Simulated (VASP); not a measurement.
# Ba2NF (R-3m) in VASP: notebook, part 2 of 2

VASP 6.6.1.

### 3 Single point, LDA (strain -0.080 along x and y, -0.080 along z)

Input file INCAR:

```
  PREC = Accurate
  ENCUT = 1350
  EDIFF = 1E-6
  ISMEAR = 0
  SIGMA = 0.05
  LREAL = F
  LASPH = T
  NELM = 120
  ALGO = Normal
  ISIF = 2
  LWAVE = F
  LCHARG = T
  GGA = CA
  LELF = T
  LVHAR = T
  NBANDS = 24
  GGA_COMPAT = F
```

Input file KPOINTS:

```
regular mesh
0
Gamma
  9 9 9
```

Input file POSCAR:

```
Ba2NF
1.0
    1.8499566304      1.0680729585      6.1410948888
   -1.8499566304      1.0680729585      6.1410948888
    0.0000000000     -2.1361459170      6.1410948888
Ba N F
2 1 1
Direct
    0.7576400200      0.7576400200      0.7576400200
    0.2423599800      0.2423599800      0.2423599800
    0.5000000000      0.5000000000      0.5000000000
    0.0000000000      0.0000000000      0.0000000000
```

Potentials or basis: VASP PAW LDA potentials, release 64 (Ba_sv, N_h, F_h).

Started as:

```sh
cat potpaw_LDA.64/Ba_sv/POTCAR potpaw_LDA.64/N_h/POTCAR potpaw_LDA.64/F_h/POTCAR > POTCAR
mpirun -np 1 vasp_std > vasp.out
```

Run time: 16 min. Hardware: 1 thread of Intel Xeon Platinum 8488C (Sapphire Rapids), shared host; peak memory 1.2 GiB.

Results (log left out):

| Item | Value |
| --- | --- |
| Free energy | -22.3223 eV |
| Pressure | 20.0 GPa |
| Largest force | 1.525 eV/Å |
| Band gap on the k mesh | 0.23 eV (least direct gap 0.30 eV) |

Forces on the atoms (eV/Å):
```
Ba   0.000  0.000 -1.525
Ba   0.000  0.000  1.525
N    0.000  0.000  0.000
F    0.000  0.000  0.000
```

Stress tensor (GPa, compression positive):
```
19.50  0.00  0.00
 0.00 19.50  0.00
 0.00  0.00 20.85
```

Levels at points of the mesh, in eV from the valence-band top:
| k point | band 14 | band 15 | band 16 | band 17 | band 18 | band 19 |
| --- | --- | --- | --- | --- | --- | --- |
| (0.00, 0.00, 0.00) | -1.66 | -1.01 | -1.01 | 2.70 | 3.38 | 3.43 |

Caveat: the cell differs from its parent crystal (strain -0.080 along x and y, -0.080 along z); the cell stands under pressure; semilocal functionals underestimate gaps, and a narrow one can read as zero; spin-orbit coupling is left out, which moves the levels of the heavy elements; forces of over 1 eV/Å act on the atoms, so gaps and moduli don't describe the material at rest. A k mesh can miss the band edges.

### 4 Single point, LDA (strain -0.040 along x and y, -0.080 along z)

Input file INCAR:

```
PREC     = Accurate       # precision mode
ENCUT    = 1350           # plane-wave cutoff, eV
EDIFF    = 1E-6           # SCF threshold, eV
ISMEAR   = 0              # smearing method
SIGMA    = 0.05           # smearing width, eV
LREAL    = False          # projectors in reciprocal space
LASPH    = True           # aspherical terms in the spheres
NELM     = 120            # most SCF steps
ALGO     = Normal         # electronic algorithm
ISIF     = 2              # what is computed and relaxed
LWAVE    = False          # write WAVECAR
LCHARG   = True           # write CHGCAR
GGA      = CA             # functional
LELF     = True           # ELF
LVHAR    = True         
NBANDS   = 24             # bands
GGA_COMPAT= False
```

KPOINTS is that of step 3.

Input file POSCAR:

```
Ba2NF
1.0
    1.9303895273      1.1145109133      6.1410948888
   -1.9303895273      1.1145109133      6.1410948888
    0.0000000000     -2.2290218265      6.1410948888
Ba N F
2 1 1
Direct
    0.7576400200      0.7576400200      0.7576400200
    0.2423599800      0.2423599800      0.2423599800
    0.5000000000      0.5000000000      0.5000000000
    0.0000000000      0.0000000000      0.0000000000
```

Started as:

```sh
cat potpaw_LDA.64/Ba_sv/POTCAR potpaw_LDA.64/N_h/POTCAR potpaw_LDA.64/F_h/POTCAR > POTCAR
mpirun -np 1 vasp_std > vasp.out
```

It took 31 min on 1 thread of Intel Xeon Platinum 8488C (Sapphire Rapids), shared host; peak memory 1.1 GiB.

The run converged. Its results:

```yaml
Free_energy: -22.8734 eV
Pressure: 9.0 GPa
Largest_force: 1.081 eV/Å
Band_gap_on_the_k_mesh: 0.45 eV (least direct gap 0.50 eV)
```

Forces in eV/Å, atoms in the order of the input:
```
Ba   0.000  0.000 -1.081
Ba   0.000  0.000  1.081
N    0.000  0.000  0.000
F    0.000  0.000  0.000
```

Stress tensor (GPa, compression positive):
```
 8.18  0.00  0.00
 0.00  8.18  0.00
 0.00  0.00 10.74
```

Levels at points of the mesh, in eV from the valence-band top:
| k point | band 13 | band 14 | band 15 | band 16 | band 17 | band 18 | band 19 | band 20 |
| --- | --- | --- | --- | --- | --- | --- | --- | --- |
| (0.00, 0.00, 0.00) | -5.71 | -1.54 | -0.90 | -0.90 | 2.19 | 3.21 | 3.21 | 3.74 |

Caveat: the cell differs from its parent crystal (strain -0.040 along x and y, -0.080 along z); the cell stands under pressure; semilocal functionals underestimate gaps, and a narrow one can read as zero; spin-orbit coupling is left out, which moves the levels of the heavy elements; forces of over 1 eV/Å act on the atoms, so gaps and moduli don't describe the material at rest. A k mesh can miss the band edges.

### 5 Single point, LDA (strain +0.000 along x and y, -0.080 along z)

Input file INCAR:

```
  ALGO = Normal
  EDIFF = 1E-6
  ENCUT = 1350
  GGA = CA
  GGA_COMPAT = F
  ISIF = 2
  ISMEAR = 0
  LASPH = T
  LCHARG = F
  LREAL = F
  LWAVE = F
  NBANDS = 24
  NELM = 120
  PREC = Accurate
  SIGMA = 0.05
```

Input file KPOINTS:

```
k-points
0
Gamma
  9 9 9
```

Input file POSCAR:

```
Ba2NF
1.0
    2.0108224243      1.1609488680      6.1410948888
   -2.0108224243      1.1609488680      6.1410948888
    0.0000000000     -2.3218977359      6.1410948888
Ba N F
2 1 1
Direct
    0.7576400200      0.7576400200      0.7576400200
    0.2423599800      0.2423599800      0.2423599800
    0.5000000000      0.5000000000      0.5000000000
    0.0000000000      0.0000000000      0.0000000000
```

Potentials or basis: VASP PAW LDA potentials, release 64 (Ba_sv, N_h, F_h).

Started as:

```sh
cat potpaw_LDA.64/Ba_sv/POTCAR potpaw_LDA.64/N_h/POTCAR potpaw_LDA.64/F_h/POTCAR > POTCAR
mpirun -np 1 vasp_std > vasp.out
```

OUTCAR:

```text
EDIFF = 1E-6
   ENCUT = 1350
   GGA = CA
   ISIF = 2
   ISMEAR = 0
   LASPH = T
   LREAL = F
   NELM = 120
   PREC = Accurate

 ion  position               nearest neighbor table
   1  0.758  0.758  0.758-   3 2.71   3 2.71   3 2.71   4 2.86   4 2.86   4 2.86   2 3.63   2 3.63
                             2 3.63   2 4.08   2 4.08   2 4.08
   2  0.242  0.242  0.242-   3 2.71   3 2.71   3 2.71   4 2.86   4 2.86   4 2.86   1 3.63   1 3.63
[... 852 lines left out ...]
  Direction    XX          YY          ZZ          XY          YZ          ZX
  --------------------------------------------------------------------------------------
  -------------------------------------------------------------------------------------
  Total        0.0436721      0.0436721      2.3264541      0.0000000      0.0000000      0.0000000
  in kB        0.8134497      0.8134497     43.3332438      0.0000000      0.0000000      0.0000000
  external PRESSURE =      14.9867144 kB  Pullay stress =       0.0000000 kB

 VOLUME and BASIS-vectors are now :
 -----------------------------------------------------------------------------
  energy-cutoff  :     1350.00
  volume of cell :       86.02
      direct lattice vectors                 reciprocal lattice vectors
     2.010822424  1.160948868  6.141094889     0.248654478  0.143560730  0.054279137
    -2.010822424  1.160948868  6.141094889    -0.248654478  0.143560730  0.054279137
     0.000000000 -2.321897736  6.141094889     0.000000000 -0.287121459  0.054279137

 POSITION                                       TOTAL-FORCE (eV/Angst)
 -----------------------------------------------------------------------------------
      0.00000      0.00000     13.95822        -0.000000     -0.000000     -0.719963
      0.00000      0.00000      4.46507        -0.000000      0.000000      0.719963
      0.00000      0.00000      9.21164         0.000000      0.000000     -0.000000
      0.00000      0.00000      0.00000        -0.000000      0.000000      0.000000
 -----------------------------------------------------------------------------------
    total drift:                               -0.000000     -0.000000     -0.000000

  FREE ENERGIE OF THE ION-ELECTRON SYSTEM (eV)
  ---------------------------------------------------
  free  energy   TOTEN  =       -23.0420488932 eV

  energy  without entropy=      -23.0420488932  energy(sigma->0) =      -23.04204889
```

stdout:

```text
POSCAR found type information on POSCAR BaN F
 POSCAR found :  3 types and       4 ions
 scaLAPACK will be used
 LDA part: xc-table for (Slater(with rela. corr.)+CA(PZ))
 , standard interpolation
 POSCAR, INCAR and KPOINTS ok, starting setup
 FFT: planning ... GRIDC
 FFT: planning ... GRID_SOFT
 FFT: planning ... GRID
 WAVECAR not read
 entering main loop
```

It took 21 min on 1 thread of Intel Xeon Platinum 8488C (Sapphire Rapids), shared host; peak memory 1.2 GiB.

What came out:

| Quantity | Value |
| --- | --- |
| Free energy | -23.0420 eV |
| Pressure | 1.5 GPa |
| Largest force | 0.720 eV/Å |
| Band gap on the k mesh | 0.63 eV (least direct gap 0.66 eV) |

Forces on the atoms (eV/Å):
```
Ba   0.000  0.000 -0.720
Ba   0.000  0.000  0.720
N    0.000  0.000  0.000
F    0.000  0.000  0.000
```

Stress tensor (GPa, compression positive):
```
0.08 0.00 0.00
0.00 0.08 0.00
0.00 0.00 4.33
```

Caveat: the cell differs from its parent crystal (strain +0.000 along x and y, -0.080 along z); semilocal functionals underestimate gaps, and a narrow one can read as zero; spin-orbit coupling is left out, which moves the levels of the heavy elements. A k mesh can miss the band edges.

### 6 Summary

| cell | gap on the mesh (eV) | pressure (GPa) | largest force (eV/Å) |
| --- | --- | --- | --- |
| a = 6.755 Å, angles 31.8°, 4 atoms | 0.49 | 13.8 | 1.00 |
| a = 6.502 Å, angles 33.1°, 4 atoms | 0.23 | 20.0 | 1.52 |
| a = 6.533 Å, angles 34.4°, 4 atoms | 0.45 | 9.0 | 1.08 |
| a = 6.565 Å, angles 35.7°, 4 atoms | 0.63 | 1.5 | 0.72 |

Alike in all rows: task single point; level LDA; potentials or basis VASP PAW LDA potentials, release 64 (Ba_sv, N_h, F_h); no spin polarisation; k mesh 9 × 9 × 9; cutoff (eV) 1350; smearing gaussian 0.05 eV.

Caveats: semilocal functionals underestimate gaps, and a narrow one can read as zero; spin-orbit coupling is left out, which moves the levels of the heavy elements; the cell stands under pressure (at least some runs); forces of over 1 eV/Å act on the atoms, so gaps and moduli don't describe the material at rest (at least some runs).

Absolute energies hang on the potentials; compare differences alone.
